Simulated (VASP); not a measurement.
In2O3, 10 atoms in the cell. It takes space group R-3c (No. 167, trigonal). The conventional cell has a = 5.025 Å, b = 5.025 Å, c = 13.222 Å, α = 90.00°, β = 90.00°, γ = 120.00°. Within 2.6 Å of In (site symmetry 3) lie 6 O at 1.94 to 2.06 Å. O (site symmetry 2) has 4 In at 1.94 to 2.06 Å and 4 O at 2.57 to 2.68 Å within 2.7 Å.  This cell differs from its parent crystal: strain -0.080 along x and y, -0.080 along z.

```yaml
Program: VASP 6.6.1
Task: single point
Functional: LDA
Potentials_or_basis: VASP PAW LDA potentials, release 64 (In_d, O)
Cutoff: 520 eV
k_mesh: 6 × 6 × 6
Occupations: gaussian, width 0.05 eV
Spin: no spin polarisation
Dipole_correction: no
Further_INCAR_settings: ALGO = Normal; EDIFF = 1e-06; NBANDS = 55
```

Potentials or basis: VASP PAW LDA potentials, release 64 (In_d, O).

The run is started by

```bash
$ cat potpaw_LDA.64/In_d/POTCAR potpaw_LDA.64/O/POTCAR > POTCAR
$ mpirun -np 1 vasp_std > vasp.out
```

Hardware: 1 thread of Intel(R) Xeon(R) 6975P-C (Granite Rapids), on a shared host.

Q: Estimate the wall time of this run.

A: It took 100 s on 1 thread of Intel(R) Xeon(R) 6975P-C (Granite Rapids), on a shared host, peak memory 0.27 GiB. Counts: scf iterations 15, k points 32.
